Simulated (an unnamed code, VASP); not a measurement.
# V3TeO6: VASP beside the unnamed code

Contents of POSCAR:

```
V3TeO6
1.0
    5.2877877000      0.0000000000      0.0000000000
   -2.6438938500      4.5793608100      0.0000000000
   -2.6438938500      1.5264539400      4.7510292800
Te V O
1 3 6
Direct
    0.1480000000      0.8520000000      0.4440000000
    0.6480000000      0.3520000000      0.9440000000
    0.3520000000      0.6480000000      0.0560000000
    0.8520000000      0.1480000000      0.5560000000
    0.4440000000      0.2500000000      0.2500000000
    0.7500000000      0.9440000000      0.2500000000
    0.0560000000      0.5560000000      0.2500000000
    0.5560000000      0.7500000000      0.7500000000
    0.2500000000      0.0560000000      0.7500000000
    0.9440000000      0.4440000000      0.7500000000
```

File INCAR.step1:

```
SYSTEM = V3TeO6
PREC = Accurate ; ENCUT = 520
ISMEAR = -1 ; SIGMA = 0.1
LREAL = .FALSE. ; LASPH = .TRUE.
NELM = 100 ; NBANDS = 52
GGA = PE ; ALGO = Normal
EDIFF = 1E-4 ; LWAVE = .TRUE.
LCHARG = .FALSE.
```

The input INCAR.step2:

```
SYSTEM = V3TeO6
PREC = Accurate ; ENCUT = 520
EDIFF = 1E-6 ; ISMEAR = -1
SIGMA = 0.1 ; LREAL = .FALSE.
LASPH = .TRUE. ; NELM = 100
ALGO = Normal ; ISIF = 2
LWAVE = .FALSE. ; LCHARG = .TRUE.
METAGGA = R2SCAN ; LMIXTAU = .TRUE.
LELF = .TRUE. ; LVHAR = .TRUE.
NBANDS = 52 ; ISTART = 1
```

Contents of KPOINTS:

```
regular mesh
0
G
  4 4 4
  0 0 0
```

Input for the unnamed code:

```yaml
crystal:
  lattice:
    - [5.2877877, 0.0, 0.0]
    - [-2.64389385, 4.57936081, 0.0]
    - [-2.64389385, 1.52645394, 4.75102928]
  atoms:
    - { symbol: Te, position: [0.148, 0.852, 0.444] }
    - { symbol: V, position: [0.648, 0.352, 0.944] }
    - { symbol: V, position: [0.352, 0.648, 0.056] }
    - { symbol: O, position: [0.444, 0.25, 0.25] }
    - { symbol: O, position: [0.75, 0.944, 0.25] }
    - { symbol: O, position: [0.056, 0.556, 0.25] }
    - { symbol: V, position: [0.852, 0.148, 0.556] }
    - { symbol: O, position: [0.556, 0.75, 0.75] }
    - { symbol: O, position: [0.25, 0.056, 0.75] }
    - { symbol: O, position: [0.944, 0.444, 0.75] }
  symmetry: { tolerance: 0.0003 }
kpoints:
  mp_grid: { grid: [4, 4, 4], shift: [0, 0, 0] }
magnetization:
  spin_polarized: false
scf:
  occupations: { method: fermi_dirac }
  algorithm: density_mixing
hamiltonian:
  pseudopotentials: { kind: paw }
  xc: r2scan
basis:
  ecutwfc: 500
output:
  forces: true
  stress: true
  eigenvalues: true
```

Alike in both runs: task single point; functional r2SCAN; k mesh 4 × 4 × 4; no spin polarisation.

|  | VASP | unnamed code |
| --- | --- | --- |
| version | VASP 6.6.1 | unnamed code |
| potentials or method | VASP PAW PBE potentials, release 64 (Te, V_sv, O), cutoff 520 eV | PAW plane waves |
| occupations | fermi-dirac, width 0.1 eV | fermi-dirac |
| valence electrons in the cell | 81 | 91 |

The unnamed code gave:

```
gap on the k mesh at the Fermi level (eV) : none
pressure (GPa)                            : -9.4
rms of the force components (eV/Å)        : 0.650
```

Problem. Estimate VASP's values.

Solution. gap on the k mesh at the Fermi level (eV): none; pressure (GPa): -9.1; rms of the force components (eV/Å): 0.632.

VASP's potentials were made for PBE, not for r2SCAN. A gap of «none» marks a metal or a gap that the smearing closes. VASP's potentials hold 81 valence electrons a cell and the unnamed code's 91, so a difference there can come from the potentials and not from the codes. The unnamed code's warnings: structure snapped to symmetry.

The k mesh is coarse, so the values compare programs but aren't converged. Spin-orbit coupling is off throughout.
